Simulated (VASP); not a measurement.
Wanted: the native input for a VASP 6.6.1 run.

```
Task                   : relaxation of cell and atoms
Functional             : LDA
Potentials or basis    : VASP PAW LDA potentials, release 64 (Ga_d, P)
Cutoff                 : 500 eV
k mesh                 : 8 × 8 × 8
Occupations            : gaussian, width 0.01 eV
Spin                   : no spin polarisation
Dipole correction      : no
Further INCAR settings : ALGO = Normal; EDIFF = 1e-07; IBRION = 2; EDIFFG = -0.002; NSW = 80; ISIF = 3
```

The structure of GaP lies in POSCAR:

```
GaP
1.0
    0.0000000000      2.7250000000      2.7250000000
    2.7250000000      0.0000000000      2.7250000000
    2.7250000000      2.7250000000      0.0000000000
Ga P
1 1
Direct
    0.0000000000      0.0000000000      0.0000000000
    0.2500000000      0.2500000000      0.2500000000
```

One way to write it, as run:

INCAR

```
  PREC = Accurate
  ENCUT = 500
  EDIFF = 1E-7
  ISMEAR = 0
  SIGMA = 0.01
  LREAL = F
  LASPH = T
  NELM = 120
  ALGO = Normal
  ISIF = 3
  LWAVE = F
  LCHARG = F
  IBRION = 2
  NSW = 80
  EDIFFG = -0.002
  GGA_COMPAT = F
  NELMIN = 4
```

KPOINTS

```
regular mesh
0
Gamma
  8 8 8
```

Potentials or basis: VASP PAW LDA potentials, release 64 (Ga_d, P).

The run is started by

```bash
$ cat potpaw_LDA.64/Ga_d/POTCAR potpaw_LDA.64/P/POTCAR > POTCAR
$ mpirun -np 1 vasp_std > vasp.out
```

It gave:

* Relaxed volume: 19.61 Å³/atom
* Relaxed cell: a = 3.814 Å, b = 3.814 Å, c = 3.814 Å, α = 60.00°, β = 60.00°, γ = 60.00°
* Space group after relaxing (to 0.1 Å): F-43m (No. 216)
* Energy gained by relaxing: 5.3 meV/atom
* Ionic steps: 3
* Pressure after relaxing: 0.0 GPa
* Band gap on the k mesh: 1.43 eV (least direct gap 1.90 eV)

It took 42 s on 1 thread of Intel Xeon 8481C (shared host), peak memory 0.15 GiB.
